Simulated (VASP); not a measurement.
CdSn2Se4, 7 atoms in the cell. The typed cell holds 7 atoms: a = 6.018 Å, b = 6.018 Å, c = 7.219 Å, α = 65.33°, β = 65.31°, γ = 89.96°. 

| Property | Result |
| --- | --- |
| Program | VASP 6.6.1 |
| Task | single point |
| Functional | PBE |
| Potentials or basis | VASP PAW PBE potentials, release 64 (Cd, Sn_d, Se) |
| Cutoff | 400 eV |
| k mesh | 3 × 3 × 3 |
| Occupations | gaussian, width 0.1 eV |
| Spin | no spin polarisation |
| Dipole correction | no |
| Further INCAR settings | ALGO = Normal; EDIFF = 1e-06; NBANDS = 41 |

Potentials or basis: VASP PAW PBE potentials, release 64 (Cd, Sn_d, Se).

Launch:

```console
$ cat potpaw_PBE.64/Cd/POTCAR potpaw_PBE.64/Sn_d/POTCAR potpaw_PBE.64/Se/POTCAR > POTCAR
$ mpirun -np 1 vasp_std > vasp.out
```

Hardware: 1 thread of Intel Xeon 8481C, on a shared host.

Question: How long does it take, and how much memory?

Answer: It took 2.3 min on 1 thread of Intel Xeon 8481C (shared host), peak memory 0.3 GiB. Counts: scf iterations 14, k points 14.
